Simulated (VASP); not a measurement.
The system is ZnS.

```xyz
2
Lattice="0.0000 2.6937 2.6937 2.6937 0.0000 2.6937 2.6937 2.6937 0.0000" Properties=species:S:1:pos:R:3 pbc="T T T"
Zn    0.0000    0.0000    0.0000
S     4.0405    4.0405    4.0405
```

- Program: VASP 6.6.1
- Task: relaxation of cell and atoms
- Functional: LDA
- Potentials or basis: VASP PAW LDA potentials, release 64 (Zn, S)
- Cutoff: 500 eV
- k mesh: 8 × 8 × 8
- Occupations: gaussian, width 0.02 eV
- Spin: no spin polarisation

At the start: pressure -3.7 GPa; volume 19.55 Å³/atom.

Q: Where does the relaxation end?

A: Over 3 steps the energy falls by 11.1 meV/atom and the volume is 18.63 Å³/atom (-4.7 %); space group F-43m (No. 216, to 0.1 Å) before and after.

Step by step:
| step | energy change (eV) | largest force (eV/Å) | pressure (GPa) | volume (Å³) |
| --- | --- | --- | --- | --- |
| 1 | 0.0000 | 0.0000 | -3.73 | 39.09 |
| 2 | -0.0187 | 0.0000 | 1.72 | 36.57 |
| 3 | -0.0222 | 0.0000 | -0.01 | 37.26 |

Final structure:
```
CELL_PARAMETERS angstrom
0.00000 2.65100 2.65100
2.65100 0.00000 2.65100
2.65100 2.65100 0.00000
ATOMIC_POSITIONS crystal
Zn 0.00000 0.00000 0.00000
S 0.75000 0.75000 0.75000
```

Time and hardware: the LDA cell relaxation behind this (2 atoms in its input) took 44 s of wall time on one MPI rank of Intel Xeon (Emerald Rapids). The command was `mpirun -np 1 vasp_std > vasp.out`. The host was shared with other jobs.
